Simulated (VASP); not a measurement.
# Mn (Pm-3m) in VASP: notebook

Runs on Mn. Level: PBE. Tasks: single point, relaxation of cell and atoms.

Program: VASP 6.6.1. These are calculated values, not measurements. Logs are shortened: lines on timing, memory, paths and dates and some standing lists are left out, and cuts for length are marked.

## 1. The cell of the first run

The structure is cubic, space group Pm-3m (No. 221). The conventional cell has a = 2.344 Å, b = 2.344 Å, c = 2.344 Å, α = 90.00°, β = 90.00°, γ = 90.00°. Within 3.1 Å of Mn (site symmetry m-3m) lie 6 Mn at 2.34 Å.

This isn't the form of Mn at room conditions, which is a 58-atom cubic cell.

## 2. Single point, PBE (12.88 Å³/atom)

INCAR reads:

```
SYSTEM = Mn
ALGO = Normal
EDIFF = 1E-6
ENCUT = 500
GGA = PE
GGA_COMPAT = .FALSE.
ISIF = 2
ISMEAR = -1
LASPH = .TRUE.
LCHARG = .FALSE.
LREAL = .FALSE.
LWAVE = .FALSE.
NBANDS = 12
NELM = 120
PREC = Accurate
SIGMA = 0.1
```

KPOINTS reads:

```
k-points
0
G
  22 22 22
  0 0 0
```

POSCAR reads:

```
Mn
1.0
    2.3439994414      0.0000000000      0.0000000000
    0.0000000000      2.3439994414      0.0000000000
    0.0000000000      0.0000000000      2.3439994414
Mn
1
Direct
    0.0000000000      0.0000000000      0.0000000000
```

Potentials or basis: VASP PAW PBE potentials, release 64 (Mn_pv).

Command:

```console
$ cat potpaw_PBE.64/Mn_pv/POTCAR > POTCAR
$ mpirun -np 1 vasp_std > vasp.out
```

OUTCAR:

```text
SYSTEM = Mn
   EDIFF = 1E-6
   ENCUT = 500
   GGA = PE
   ISIF = 2
   ISMEAR = -1
   LASPH = .TRUE.
   LREAL = .FALSE.
   NELM = 120
   PREC = Accurate

 ion  position               nearest neighbor table
   1  0.000  0.000  0.000-

  LATTYP: Found a simple cubic cell.
 ALAT       =     2.3439994414

  Lattice vectors:

 A1 = (   2.3439994414,   0.0000000000,   0.0000000000)
 A2 = (   0.0000000000,   2.3439994414,   0.0000000000)
 A3 = (   0.0000000000,   0.0000000000,   2.3439994414)

Analysis of symmetry for initial positions (statically):
=====================================================================
 Subroutine PRICEL returns:
 Original cell was already a primitive cell.

 Routine SETGRP: Setting up the symmetry group for a
 simple cubic supercell.

 Subroutine GETGRP returns: Found 48 space group operations
 (whereof 48 operations were pure point group operations)
 out of a pool of 48 trial point group operations.

The static configuration has the point symmetry O_h .

Analysis of symmetry for dynamics (positions and initial velocities):
=====================================================================
 Subroutine PRICEL returns:
 Original cell was already a primitive cell.

 Routine SETGRP: Setting up the symmetry group for a
 simple cubic supercell.

 Subroutine GETGRP returns: Found 48 space group operations
 (whereof 48 operations were pure point group operations)
 out of a pool of 48 trial point group operations.

The dynamic configuration has the point symmetry O_h .

 Subroutine INISYM returns: Found 48 space group operations
 (whereof 48 operations are pure point group operations),
 and found     1 'primitive' translations

----------------------------------------------------------------------------------------

                                     Primitive cell

  volume of cell :      12.8787

  direct lattice vectors                    reciprocal lattice vectors
     2.343999441  0.000000000  0.000000000     0.426621262  0.000000000  0.000000000
     0.000000000  2.343999441  0.000000000     0.000000000  0.426621262  0.000000000
     0.000000000  0.000000000  2.343999441     0.000000000  0.000000000  0.426621262

  length of vectors
     2.343999441  2.343999441  2.343999441     0.426621262  0.426621262  0.426621262

  position of ions in fractional coordinates (direct lattice)
     0.000000000  0.000000000  0.000000000

  ion indices of the primitive-cell ions
   primitive index   ion index
                 1           1
[... 73 lines left out ...]
   LREAL  =      F    real-space projection
   EDIFFG = 0.1E-04   stopping-criterion for IOM
   NSW    =      0    number of steps for IOM
   IBRION =     -1    ionic relax: 0-MD 1-quasi-New 2-CG
   NFREE  =      0    steps in history (QN), initial steepest desc. (CG)
   ISIF   =      2    stress and relaxation
   ISYM   =      2    0-nonsym 1-usesym 2-fastsym
   POTIM  = 0.5000    time-step for ionic-motion
   TEBEG  =    0.0;   TEEND  =   0.0 temperature during run
   PSTRESS=    0.0 pullay stress
   NELECT =      13.0000    total number of electrons
   NUPDOWN=      -1.0000    fix difference up-down
   EMIN   =  10.00;   EMAX   =-10.00  energy-range for DOS
   EFERMI =   0.00;   METHOD = LEGACY
   ISMEAR =    -1;   SIGMA  =   0.10  broadening in eV -4-tet -1-fermi 0-gaus
   EFERMI_NEDOS =   21; number of points for ismear=-14 and -15
   IALGO  =     38    algorithm
   IMIX   =      4    mixing-type and parameters
     AMIX     =   0.40;   BMIX     =  1.00
     AMIX_MAG =   1.60;   BMIX_MAG =  1.00
  volume/ion in A,a.u.               =      12.88        86.91
  Fermi-wavevector in a.u.,A,eV,Ry     =   1.642222  3.103349 36.693443  2.696892
  Thomas-Fermi vector in A             =   2.732560
   LORBIT       =      0    0 simple, 1 ext, 2 COOP (PROOUT), +10 PAW based schemes
   GGA     = PE    functional components
   LHFCALC =     F    Hartree Fock is set to
   AEXX    =    0.0000 exact exchange contribution
   IVDW    =     0    specifies the selected vdW correction
   LEPSILON=     F    determine dielectric tensor
   LRPA    =     F    only Hartree local field effects (RPA)
 non-spin polarized calculation
  energy-cutoff  :      500.00
  volume of cell :       12.88
 maximum number of plane-waves:       341
 NGX is ok and might be reduce to    18

 number of electron      12.9999962 magnetization

 Free energy of the ion-electron system (eV)
  ---------------------------------------------------
  ext. energy  EPLUGINS =         0.00000000
  ---------------------------------------------------
  free energy    TOTEN  =        -8.04621102 eV

  energy without entropy =       -7.97992272  energy(sigma->0) =       -8.01306687

 E-fermi :   8.4487     XC(G=0): -12.8382

 val. band max:        8.4433811233   @ k =   0.2727   0.1818   0.1364
 cond. band min:       8.4505237854   @ k =   0.3182   0.1364   0.0909
 fundamental gap:      0.0071426621
 Fermi energy:         8.4486860907

 k-point     1 :       0.0000    0.0000    0.0000
  band No.  band energies     occupation
      1     -39.3000      2.00000
      2     -39.3000      2.00000
      3     -39.3000      2.00000
      4       0.8254      2.00000
      5       5.1389      2.00000
      6       5.1389      2.00000
      7       9.9216      0.00000
      8       9.9216      0.00000
      9       9.9216      0.00000
     10      27.8296      0.00000
     11      27.8296      0.00000
     12      27.8296      0.00000
[... 331 lines left out ...]
 k-point    24 :       0.0909    0.0909    0.0000
  band No.  band energies     occupation
      1     -39.3536      2.00000
      2     -39.3478      2.00000
      3     -39.2905      2.00000
      4       1.3273      2.00000
      5       5.2890      2.00000
      6       5.4028      2.00000
      7       9.6289      0.00001
      8       9.7647      0.00000
      9       9.8164      0.00000
     10      25.6151      0.00000
     11      26.0299      0.00000
     12      28.5714      0.00000

 [... further k-points ...]
[... 5 lines left out ...]
  --------------------------------------------------------------------------------------
  -------------------------------------------------------------------------------------
  Total       -1.1089309     -1.1089309     -1.1089309      0.0000000     -0.0000000     -0.0000000
  in kB     -137.9566292   -137.9566292   -137.9566292      0.0000000     -0.0000000     -0.0000000
  external PRESSURE =    -137.9566292 kB  Pullay stress =       0.0000000 kB

 VOLUME and BASIS-vectors are now :
 -----------------------------------------------------------------------------
  energy-cutoff  :      500.00
  volume of cell :       12.88
      direct lattice vectors                 reciprocal lattice vectors
     2.343999441  0.000000000  0.000000000     0.426621262  0.000000000  0.000000000
     0.000000000  2.343999441  0.000000000     0.000000000  0.426621262  0.000000000
     0.000000000  0.000000000  2.343999441     0.000000000  0.000000000  0.426621262

 POSITION                                       TOTAL-FORCE (eV/Angst)
 -----------------------------------------------------------------------------------
      0.00000      0.00000      0.00000         0.000000      0.000000      0.000000
 -----------------------------------------------------------------------------------
    total drift:                                0.000000      0.000000      0.000000

  FREE ENERGIE OF THE ION-ELECTRON SYSTEM (eV)
  ---------------------------------------------------
  free  energy   TOTEN  =        -8.0462110152 eV

  energy  without entropy=       -7.9799227192  energy(sigma->0) =       -8.01306687
```

OSZICAR:

```text
N       E                     dE             d eps       ncg     rms          rms(c)
DAV:   1     0.833046380079E+02    0.83305E+02   -0.77294E+03  8820   0.131E+03
DAV:   2    -0.770590039069E+01   -0.91011E+02   -0.87274E+02  8944   0.311E+02
DAV:   3    -0.924019130733E+01   -0.15343E+01   -0.15290E+01  9524   0.484E+01
DAV:   4    -0.925170581585E+01   -0.11515E-01   -0.11514E-01  9368   0.406E+00
DAV:   5    -0.925188830136E+01   -0.18249E-03   -0.18248E-03  9456   0.510E-01    0.103E+01
DAV:   6    -0.813158839369E+01    0.11203E+01   -0.50421E+00  9196   0.376E+01    0.227E+00
DAV:   7    -0.805130821416E+01    0.80280E-01   -0.29496E-01  9128   0.927E+00    0.879E-01
DAV:   8    -0.804628755529E+01    0.50207E-02   -0.37982E-03  9384   0.751E-01    0.216E-01
DAV:   9    -0.804622849742E+01    0.59058E-04   -0.61826E-04  9260   0.361E-01    0.211E-02
DAV:  10    -0.804621131698E+01    0.17180E-04   -0.90845E-06  9440   0.427E-02    0.400E-03
DAV:  11    -0.804621101516E+01    0.30182E-06   -0.71799E-07  5468   0.146E-02
   1 F= -.80462110E+01 E0= -.80130669E+01  d E =-.662883E-01
```

It took 28 s on 1 thread of Intel Xeon 8481C, shared host; peak memory 0.16 GiB.

What came out:

```
Free energy            : -8.0462 eV
Pressure               : -13.8 GPa
Band gap on the k mesh : zero (an odd number of electrons rules out a gap without spin polarisation)
```

Levels at points of the mesh, in eV from the Fermi level:
| k point | band 3 | band 4 | band 5 | band 6 | band 7 | band 8 | band 9 | band 10 |
| --- | --- | --- | --- | --- | --- | --- | --- | --- |
| (0.00, 0.00, 0.00) | -47.75 | -7.62 | -3.31 | -3.31 | 1.47 | 1.47 | 1.47 | 19.38 |
| (0.50, 0.00, 0.00) | -47.69 | -3.43 | -2.67 | -0.96 | -0.14 | -0.14 | 1.62 | 5.98 |
| (0.50, 0.50, 0.00) | -47.63 | -4.39 | -2.09 | 0.20 | 0.20 | 2.56 | 5.67 | 5.67 |
| (0.50, 0.50, 0.50) | -48.25 | -3.01 | -3.01 | -3.01 | 2.64 | 2.64 | 11.85 | 13.06 |

Caveat: the cell stands under tension; the run has no spin polarisation. Spin polarisation is off, so any magnetic state and its effect on volume and gap are missing.

## 3. Relaxation of cell and atoms, PBE

This run uses another cell than the first one, of 12.69 Å³/atom.

INCAR reads:

```
SYSTEM = Mn
PREC     = Accurate       ! precision mode
ENCUT    = 500            ! plane-wave cutoff, eV
EDIFF    = 1E-7           ! SCF threshold, eV
ISMEAR   = -1             ! smearing method
SIGMA    = 0.1            ! smearing width, eV
LREAL    = .FALSE.        ! projectors in reciprocal space
LASPH    = .TRUE.         ! aspherical terms in the spheres
NELM     = 120            ! most SCF steps
ALGO     = Normal         ! electronic algorithm
ISIF     = 3              ! what is computed and relaxed
LWAVE    = .FALSE.        ! write WAVECAR
LCHARG   = .FALSE.        ! write CHGCAR
GGA      = PE             ! functional
IBRION   = 2              ! ionic algorithm
NSW      = 80             ! ionic steps
EDIFFG   = -0.01          ! ionic threshold
GGA_COMPAT= .FALSE.      
NELMIN   = 4
```

KPOINTS reads:

```
Automatic mesh
0
G
  13 13 13
  0 0 0
```

POSCAR reads:

```
Mn
1.0
    2.3324620846      0.0000000000      0.0000000000
    0.0000000000      2.3324620846      0.0000000000
    0.0000000000      0.0000000000      2.3324620846
Mn
1
Direct
    0.0000000000      0.0000000000      0.0000000000
```

Potentials or basis: VASP PAW PBE potentials, release 64 (Mn_pv).

Command:

```console
$ cat potpaw_PBE.64/Mn_pv/POTCAR > POTCAR
$ mpirun -np 1 vasp_std > vasp.out
```

Run time: 30 s. Hardware: 1 thread of Intel Xeon 8481C, shared host; peak memory 0.13 GiB.

The run converged. Its results:

```
Free energy                           : -8.0877 eV
Relaxed volume                        : 11.93 Å³/atom
Relaxed cell                          : a = 2.285 Å, b = 2.285 Å, c = 2.285 Å, α = 90.00°, β = 90.00°, γ = 90.00°
Space group after relaxing (to 0.1 Å) : Pm-3m (No. 221)
Energy gained by relaxing             : 28.6 meV/atom
Ionic steps                           : 4
Pressure after relaxing               : 0.1 GPa
Band gap on the k mesh                : zero (an odd number of electrons rules out a gap without spin polarisation)
```

Step by step:
```tsv
step	energy change (eV)	largest force (eV/Å)	pressure (GPa)	volume (Å³)
1	0.0000	0.0000	-11.47	12.69
2	0.0161	0.0000	18.20	11.09
3	-0.0286	0.0000	-0.21	11.95
4	-0.0286	0.0000	0.06	11.93
```

Final structure:
```cif
data_structure
_symmetry_space_group_name_H-M 'P 1'
_symmetry_Int_Tables_number 1
_cell_length_a 2.2850
_cell_length_b 2.2850
_cell_length_c 2.2850
_cell_angle_alpha 90.000
_cell_angle_beta 90.000
_cell_angle_gamma 90.000
_cell_volume 11.93
loop_
_atom_site_label
_atom_site_type_symbol
_atom_site_fract_x
_atom_site_fract_y
_atom_site_fract_z
_atom_site_occupancy
Mn1 Mn 0.00000 0.00000 0.00000 1
```

Levels at points of the mesh, in eV from the Fermi level:
```
           k point  band 3  band 4  band 5  band 6  band 7  band 8  band 9  band 10
(0.00, 0.00, 0.00)  -47.71   -7.98   -3.65   -3.65    1.66    1.66    1.66    20.34
```

Caveat: the run has no spin polarisation. Spin polarisation is off, so any magnetic state and its effect on volume and gap are missing.

The gap in the log of VASP goes by the Fermi energy; the results here count the filled bands.